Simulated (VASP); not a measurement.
Input of a VASP 6.6.1 run:

POSCAR

```
GaN
1.0
    3.1319325485      0.0000000000      0.0000000000
    1.5659662743      2.7123331500      0.0000000000
    1.5659662743      0.9041110500      2.5572122176
Ga N
1 1
Direct
    0.0000000000      0.0000000000      0.0000000000
    0.7500000000      0.7500000000      0.7500000000
```

File INCAR.step1:

```
PREC = Accurate
ENCUT = 660
ISMEAR = 0
SIGMA = 0.01
LREAL = F
LASPH = T
NELM = 120
NBANDS = 16
GGA = PE
ALGO = Normal
EDIFF = 1E-5
LWAVE = T
LCHARG = F
GGA_COMPAT = F
```

Contents of INCAR.step2:

```
PREC = Accurate
ENCUT = 660
EDIFF = 1E-6
ISMEAR = 0
SIGMA = 0.01
LREAL = F
LASPH = T
NELM = 120
ALGO = Normal
ISIF = 2
LWAVE = F
LCHARG = T
METAGGA = R2SCAN
LMIXTAU = T
LELF = T
LVHAR = T
NBANDS = 16
ISTART = 1
GGA_COMPAT = F
```

Contents of KPOINTS:

```
regular mesh
0
Gamma
  7 7 7
```

Potentials or basis: VASP PAW PBE potentials, release 64 (Ga_d, N).

Run with:

```console
$ cat potpaw_PBE.64/Ga_d/POTCAR potpaw_PBE.64/N/POTCAR > POTCAR
$ cp INCAR.step1 INCAR
$ mpirun -np 1 vasp_std > vasp.out
$ cp INCAR.step2 INCAR
$ mpirun -np 1 vasp_std > vasp.out
```

Task: Estimate the pressure.

Result: 11.4 GPa.

Task: What does it give for the band gap on the k mesh?

Result: 2.47 eV.

Caveat: the cell stands under pressure; the PAW data sets were made with another functional, which shifts forces and pressure a little.

The r2SCAN single point behind this (2 atoms in its input) needed 34 s (wall time) on one MPI rank of Intel Xeon 8481C. The host was shared with other jobs, which can slow a run.
